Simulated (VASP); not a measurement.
Crystal: As.

```
As
1.0
     1.88080    1.08588    3.51406
    -1.88080    1.08588    3.51406
     0.00000   -2.17176    3.51406
As
2
Direct
  0.77400 0.77400 0.77400
  0.22600 0.22600 0.22600
```

```yaml
Program: VASP 6.6.1
Task: relaxation of cell and atoms
Functional: revPBE
Potentials_or_basis: VASP PAW PBE potentials, release 64 (As_d)
Cutoff: 510 eV
k_mesh: 10 × 10 × 10
Occupations: fermi-dirac, width 0.1 eV
Spin: no spin polarisation
```

At the start: pressure 5.1 GPa; volume 21.53 Å³/atom.

Where does the relaxation end?

Over 40 steps the energy falls by 49.5 meV/atom and the volume is 29.63 Å³/atom (+37.6 %); space group R-3m (No. 166, to 0.1 Å) before and after.

Step by step:
```tsv
step	energy change (eV)	largest force (eV/Å)	pressure (GPa)	volume (Å³)
1	0.0000	0.4693	5.10	43.06
2	-0.0215	0.4926	-2.69	47.48
3	-0.0435	0.1241	0.29	45.55
4	-0.0435	0.1351	0.11	45.60
5	-0.0452	0.0937	0.04	45.84
6	-0.0477	0.0348	-0.15	46.58
7	-0.0494	0.0382	0.06	46.63
8	-0.0519	0.0523	0.67	46.76
9	-0.0530	0.0012	0.39	47.05
10	-0.0538	0.0923	-0.02	47.54
11	-0.0538	0.1032	-0.12	47.59
12	-0.0538	0.0974	-0.03	47.56
13	-0.0543	0.0894	-0.08	47.74
14	-0.0555	0.0649	-0.15	48.29
15	-0.0573	0.0013	-0.27	49.36
16	-0.0589	0.1679	-0.23	51.48
17	-0.0506	0.6838	0.72	55.61
18	0.1551	2.3679	3.48	63.38
19	-0.0112	1.1649	1.80	55.76
20	-0.0326	0.9383	1.11	56.10
21	-0.0664	0.3188	-0.46	57.00
22	-0.0701	0.0299	-1.16	57.42
23	-0.0751	0.0029	-0.96	57.09
24	-0.0842	0.0808	-0.28	56.12
25	-0.0852	0.1219	0.04	55.67
26	-0.0859	0.0760	0.20	55.68
27	-0.0868	0.0629	0.55	55.71
28	-0.0872	0.0635	0.60	55.79
29	-0.0884	0.0644	0.50	56.04
30	-0.0906	0.0648	0.44	56.54
31	-0.0946	0.0701	0.24	57.54
32	-0.0981	0.0932	-0.08	59.54
33	-0.0988	0.0312	-0.22	59.56
34	-0.0988	0.0121	-0.20	59.56
35	-0.0989	0.0241	0.08	59.25
36	-0.0989	0.0145	-0.01	59.33
37	-0.0989	0.0064	-0.03	59.29
38	-0.0989	0.0177	-0.02	59.19
39	-0.0990	0.0106	0.00	59.22
40	-0.0990	0.0019	0.01	59.26
```

Final structure:
```cif
data_structure
_symmetry_space_group_name_H-M 'P 1'
_symmetry_Int_Tables_number 1
_cell_length_a 5.5409
_cell_length_b 5.5409
_cell_length_c 5.5409
_cell_angle_alpha 38.510
_cell_angle_beta 38.510
_cell_angle_gamma 38.510
_cell_volume 59.26
loop_
_atom_site_label
_atom_site_type_symbol
_atom_site_fract_x
_atom_site_fract_y
_atom_site_fract_z
_atom_site_occupancy
As1 As 0.78842 0.78842 0.78842 1
As2 As 0.21158 0.21158 0.21158 1
```

Caveat: the volume moved by over 15 % at a fixed basis, so the end points are rough; the PAW data sets were made with another functional, which shifts forces and pressure a little.

The revPBE cell relaxation behind this (2 atoms in its input) took 29 min of wall time on one MPI rank of Intel Xeon Platinum 8488C (Sapphire Rapids). Command: `mpirun -np 1 vasp_std > vasp.out`. The host was shared with other jobs.
